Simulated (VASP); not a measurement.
Wanted: the native input for a VASP 6.6.1 run.

```yaml
Task: single point
Functional: PBE
Potentials_or_basis: VASP PAW PBE potentials, release 64 (Hf_pv)
Cutoff: 520 eV
k_mesh: 22 × 22 × 22
Occupations: gaussian, width 0.1 eV
Spin: no spin polarisation
Dipole_correction: no
Further_INCAR_settings: ALGO = Normal; EDIFF = 1e-06; NBANDS = 11
```

The structure of Hf lies in POSCAR:

```
Hf
1.0
   -1.7724363336      1.7724363336      1.7724363336
    1.7724363336     -1.7724363336      1.7724363336
    1.7724363336      1.7724363336     -1.7724363336
Hf
1
Direct
    0.0000000000      0.0000000000      0.0000000000
```

This isn't the form of Hf at room conditions, which is hcp.

One way to write it, as run:

INCAR

```
  PREC = Accurate
  ENCUT = 520
  EDIFF = 1E-6
  ISMEAR = 0
  SIGMA = 0.1
  LREAL = F
  LASPH = T
  NELM = 100
  ALGO = Normal
  ISIF = 2
  LWAVE = F
  LCHARG = F
  GGA = PE
  NBANDS = 11
```

KPOINTS

```
Automatic mesh
0
Gamma
  22 22 22
```

Potentials or basis: VASP PAW PBE potentials, release 64 (Hf_pv).

The run is started by

```bash
$ cat potpaw_PBE.64/Hf_pv/POTCAR > POTCAR
$ mpirun -np 1 vasp_std > vasp.out
```

It gave:

The pressure is -0.3 GPa. The band gap on the k mesh is zero (bands 5 and 6 overlap by 2.37 eV).

Caveat: spin-orbit coupling is left out, which moves the levels of the heavy elements.

It took 41 s on 1 thread of Intel(R) Xeon(R) Platinum 8259CL CPU @ 2.50GHz (Skylake/Cascade Lake) (shared host), peak memory 0.2 GiB.
